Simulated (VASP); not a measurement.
# WO5H4 in VASP: single point with PBE

Aim: the single point of WO5H4 with PBE.

All numbers are computed with VASP 6.6.1; they aren't measurements. Logs are shortened: lines on timing, memory, paths and dates and some standing lists are left out, and cuts for length are marked.

### 1 The cell of the first run

The cell holds a molecule in a box, 10 atoms: a = 12.690 Å, b = 13.100 Å, c = 13.300 Å, α = 90.00°, β = 90.00°, γ = 90.00°.

### 2 Single point, PBE, non-collinear spin, zero start, spin-orbit coupling

INCAR

```
ALGO = Normal ; EDIFF = 1E-7
ENCUT = 520 ; GGA = PE
GGA_COMPAT = False ; ISIF = 2
ISMEAR = 0 ; LASPH = True
LCHARG = True ; LMAXMIX = 4
LORBIT = 11 ; LORBMOM = True
LREAL = False ; LSORBIT = True
LVHAR = True ; LWAVE = False
MAGMOM = 0 0 0 0 0 0 0 0 0 0 0 0 0 0 0 0 0 0 0 0 0 0 0 0 0 0 0 0 0 0 ; NBANDS = 68
NELM = 150 ; PREC = Accurate
SIGMA = 0.01
```

KPOINTS

```
k-points
0
Gamma
  1 1 1
```

POSCAR

```
H4WO5
1.0
   12.6900000000      0.0000000000      0.0000000000
    0.0000000000     13.1000000000      0.0000000000
    0.0000000000      0.0000000000     13.3000000000
W O H
1 5 4
Direct
    0.4606414500      0.4935137400      0.5333120300
    0.4454649300      0.4740610700      0.6615045100
    0.4581450000      0.4836847300      0.3891812000
    0.6100661900      0.4896458000      0.5339172900
    0.4002324700      0.6258206100      0.5301240600
    0.3756296300      0.3719274800      0.5162210500
    0.4304271100      0.4386267200      0.3383458600
    0.6455334900      0.4833435100      0.5981165400
    0.3800803800      0.6563748100      0.5936000000
    0.3546099300      0.3435114500      0.5804917300
```

Potentials or basis: VASP PAW PBE potentials, release 64 (W_sv, O, H).

Launch:

```console
$ cat potpaw_PBE.64/W_sv/POTCAR potpaw_PBE.64/O/POTCAR potpaw_PBE.64/H/POTCAR > POTCAR
$ mpirun -np 1 vasp_ncl > vasp.out
```

OUTCAR:

```text
EDIFF = 1E-7
   ENCUT = 520
   GGA = PE
   ISIF = 2
   ISMEAR = 0
   LASPH = True
   LORBIT = 11
   LREAL = False
   LSORBIT = True
   NELM = 150
   PREC = Accurate

 ion  position               nearest neighbor table
   1  0.461  0.494  0.533-   2 1.73   5 1.90   4 1.90   3 1.92   6 1.94
   2  0.445  0.474  0.662-   1 1.73
   3  0.458  0.484  0.389-   7 0.96   1 1.92
   4  0.610  0.490  0.534-   8 0.97   1 1.90
   5  0.400  0.626  0.530-   9 0.97   1 1.90
   6  0.376  0.372  0.516-  10 0.97   1 1.94
   7  0.430  0.439  0.338-   3 0.96
   8  0.646  0.483  0.598-   4 0.97
   9  0.380  0.656  0.594-   5 0.97
  10  0.355  0.344  0.580-   6 0.97

  LATTYP: Found a simple orthorhombic cell.
 ALAT       =    12.6900000000
 B/A-ratio  =     1.0323089046
 C/A-ratio  =     1.0480693459

  Lattice vectors:

 A1 = (  12.6900000000,   0.0000000000,   0.0000000000)
 A2 = (   0.0000000000,  13.1000000000,   0.0000000000)
 A3 = (   0.0000000000,   0.0000000000,  13.3000000000)

Analysis of symmetry for initial positions (statically):
=====================================================================
 Subroutine PRICEL returns:
 Original cell was already a primitive cell.

 Routine SETGRP: Setting up the symmetry group for a
 simple orthorhombic supercell.

 Subroutine GETGRP returns: Found  1 space group operations
 (whereof  1 operations were pure point group operations)
 out of a pool of  8 trial point group operations.

The static configuration has the point symmetry C_1 .

Analysis of symmetry for dynamics (positions and initial velocities):
=====================================================================
 Subroutine PRICEL returns:
 Original cell was already a primitive cell.

 Routine SETGRP: Setting up the symmetry group for a
 simple orthorhombic supercell.

 Subroutine GETGRP returns: Found  1 space group operations
 (whereof  1 operations were pure point group operations)
 out of a pool of  8 trial point group operations.

The dynamic configuration has the point symmetry C_1 .

Analysis of structural, dynamic, and magnetic symmetry:
=====================================================================
 Subroutine PRICEL returns:
 Original cell was already a primitive cell.

 Routine SETGRP: Setting up the symmetry group for a
 simple orthorhombic supercell.

 Subroutine GETGRP returns: Found  1 space group operations
 (whereof  1 operations were pure point group operations)
 out of a pool of  8 trial point group operations.

The overall configuration has the point symmetry C_1 .

 Subroutine INISYM returns: Found  1 space group operations
 (whereof  1 operations are pure point group operations),
[... 285 lines left out ...]
 orbital moment (z)

 # of ion     p       d       tot
 ----------------------------------------
  1         0.000   0.000   0.000
  2        -0.000   0.000  -0.000
  3         0.000   0.000   0.000
  4        -0.000   0.000  -0.000
  5         0.000   0.000   0.000
  6         0.000   0.000   0.000
  7        -0.000   0.000  -0.000
  8        -0.000   0.000  -0.000
  9         0.000   0.000   0.000
 10        -0.000   0.000  -0.000
 ----------------------------------------
            0.000   0.000   0.000

 Spin-Orbit-Coupling matrix elements

 Ion:    1  E_soc:     -1.3791689
 l=   1
     0.0000000    -0.2087245    -0.2137936
    -0.2087245     0.0000000    -0.2089602
    -0.2137936    -0.2089602     0.0000000
 l=   2
     0.0000000    -0.0038779     0.0000000    -0.0036205    -0.0157908
    -0.0038779     0.0000000    -0.0113735    -0.0040762    -0.0040147
     0.0000000    -0.0113735     0.0000000    -0.0111308     0.0000000
    -0.0036205    -0.0040762    -0.0111308     0.0000000    -0.0042217
    -0.0157908    -0.0040147     0.0000000    -0.0042217     0.0000000
 l=   3
     0.0000000     0.0000000     0.0000000     0.0000000     0.0000000     0.0000000     0.0000000
     0.0000000     0.0000000     0.0000000     0.0000000     0.0000000     0.0000000     0.0000000
     0.0000000     0.0000000     0.0000000     0.0000000     0.0000000     0.0000000     0.0000000
     0.0000000     0.0000000     0.0000000     0.0000000     0.0000000     0.0000000     0.0000000
[... 169 lines left out ...]
 l=   2
     0.0000000     0.0000000     0.0000000     0.0000000     0.0000000
     0.0000000     0.0000000     0.0000000     0.0000000     0.0000000
     0.0000000     0.0000000     0.0000000     0.0000000     0.0000000
     0.0000000     0.0000000     0.0000000     0.0000000     0.0000000
     0.0000000     0.0000000     0.0000000     0.0000000     0.0000000
 l=   3
     0.0000000     0.0000000     0.0000000     0.0000000     0.0000000     0.0000000     0.0000000
     0.0000000     0.0000000     0.0000000     0.0000000     0.0000000     0.0000000     0.0000000
     0.0000000     0.0000000     0.0000000     0.0000000     0.0000000     0.0000000     0.0000000
     0.0000000     0.0000000     0.0000000     0.0000000     0.0000000     0.0000000     0.0000000
     0.0000000     0.0000000     0.0000000     0.0000000     0.0000000     0.0000000     0.0000000
     0.0000000     0.0000000     0.0000000     0.0000000     0.0000000     0.0000000     0.0000000
     0.0000000     0.0000000     0.0000000     0.0000000     0.0000000     0.0000000     0.0000000

 total charge

# of ion       s       p       d       tot
------------------------------------------
    1        2.414   6.515   3.219  12.148
    2        1.597   3.395   0.000   4.992
    3        1.563   3.572   0.000   5.135
    4        1.566   3.555   0.000   5.122
    5        1.566   3.555   0.000   5.122
    6        1.572   3.535   0.000   5.107
    7        0.618   0.127   0.000   0.746
    8        0.615   0.125   0.000   0.740
    9        0.615   0.125   0.000   0.740
   10        0.624   0.124   0.000   0.749
--------------------------------------------------
tot         12.753  24.628   3.219  40.600

 magnetization (x)

# of ion       s       p       d       tot
------------------------------------------
    1       -0.000  -0.000  -0.000  -0.000
    2       -0.000   0.000   0.000   0.000
    3       -0.000   0.000   0.000  -0.000
    4       -0.000  -0.000   0.000  -0.000
    5       -0.000   0.000   0.000  -0.000
    6       -0.000   0.000   0.000   0.000
    7       -0.000  -0.000   0.000  -0.000
    8       -0.000  -0.000   0.000  -0.000
    9       -0.000  -0.000   0.000  -0.000
   10       -0.000  -0.000   0.000  -0.000
--------------------------------------------------
tot         -0.000   0.000  -0.000  -0.000

 magnetization (y)

# of ion       s       p       d       tot
------------------------------------------
    1       -0.000  -0.000  -0.000  -0.000
    2       -0.000   0.000   0.000   0.000
    3       -0.000  -0.000   0.000  -0.000
    4       -0.000   0.000   0.000   0.000
    5       -0.000  -0.000   0.000  -0.000
    6       -0.000   0.000   0.000   0.000
    7       -0.000   0.000   0.000  -0.000
    8       -0.000  -0.000   0.000  -0.000
    9       -0.000  -0.000   0.000  -0.000
   10       -0.000  -0.000   0.000  -0.000
--------------------------------------------------
tot         -0.000   0.000  -0.000  -0.000

 magnetization (z)

# of ion       s       p       d       tot
------------------------------------------
    1       -0.000  -0.000  -0.000  -0.000
    2       -0.000  -0.000   0.000  -0.000
    3        0.000   0.000   0.000   0.000
    4       -0.000  -0.000   0.000  -0.000
    5        0.000   0.000   0.000   0.000
    6       -0.000   0.000   0.000   0.000
    7       -0.000   0.000   0.000  -0.000
    8       -0.000  -0.000   0.000  -0.000
    9       -0.000   0.000   0.000  -0.000
   10       -0.000  -0.000   0.000  -0.000
--------------------------------------------------
tot         -0.000   0.000  -0.000  -0.000
```

Run time: 72 min. Hardware: 1 thread of Intel Xeon 8259CL, shared host; peak memory 5 GiB.

Results:

```
Free energy                                           : -64.5763 eV
Largest force                                         : 0.736 eV/Å
Net moment                                            : 0.00 μB per cell
Valence electrons inside the program's atomic spheres : W 12.15; O 4.99, 5.13, 5.12, 5.11 (each value once); H 0.75, 0.74 (each value once)
```

Forces on the atoms (eV/Å):
```
W    0.030  0.026 -0.047
O   -0.076 -0.100  0.726
O    0.156  0.241 -0.150
O    0.179  0.018 -0.357
O   -0.033  0.155 -0.355
O   -0.084 -0.134 -0.365
H   -0.110 -0.170 -0.118
H    0.021 -0.014  0.208
H   -0.040  0.036  0.204
H   -0.044 -0.058  0.254
```

Moments on the atoms (μB; x, y, z):
```
W   0.00 0.00 0.00
O   0.00 0.00 0.00
O   0.00 0.00 0.00
O   0.00 0.00 0.00
O   0.00 0.00 0.00
O   0.00 0.00 0.00
H   0.00 0.00 0.00
H   0.00 0.00 0.00
H   0.00 0.00 0.00
H   0.00 0.00 0.00
```
